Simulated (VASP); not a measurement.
Input of a VASP 6.6.1 run:

The input INCAR:

```
  PREC = Accurate
  ENCUT = 600
  EDIFF = 1E-8
  ISMEAR = 0
  SIGMA = 0.01
  LREAL = False
  LASPH = True
  NELM = 120
  ALGO = Normal
  ISIF = 2
  LWAVE = False
  LCHARG = False
  GGA = PE
  NBANDS = 11
  IBRION = 8
  NSW = 1
  LEPSILON = True
  GGA_COMPAT = False
```

KPOINTS

```
regular mesh
0
Gamma
  10 10 10
```

The input POSCAR:

```
SiC
1.0
    0.0000000000      2.1790000000      2.1790000000
    2.1790000000      0.0000000000      2.1790000000
    2.1790000000      2.1790000000      0.0000000000
Si C
1 1
Direct
    0.0000000000      0.0000000000      0.0000000000
    0.2500000000      0.2500000000      0.2500000000
```

Potentials or basis: VASP PAW PBE potentials, release 64 (Si, C).

The run is started by

```sh
$ cat potpaw_PBE.64/Si/POTCAR potpaw_PBE.64/C/POTCAR > POTCAR
$ mpirun -np 1 vasp_std > vasp.out
```

Task: Estimate the electronic dielectric tensor (diagonal).

Result: 7.00.

Task: What does it give for the Born charges (mean of the diagonal)?

Result: Si +2.70; C -2.70 e.

Task: What does it give for the highest phonon frequency at Γ, LO-TO splitting left out?

Result: 788 cm⁻¹.

Born effective charge tensors (e):
atom 1, Si
```
2.70 0.00 0.00
0.00 2.70 0.00
0.00 0.00 2.70
```
atom 2, C
```
-2.70  0.00  0.00
 0.00 -2.70  0.00
 0.00  0.00 -2.70
```

Caveat: the cell stands under pressure or tension, which shifts response properties.

Time and hardware: the PBE phonon run behind this took 9.6 min of wall time on one MPI rank of Intel Xeon (Emerald Rapids). The host was shared, so the time is rough.
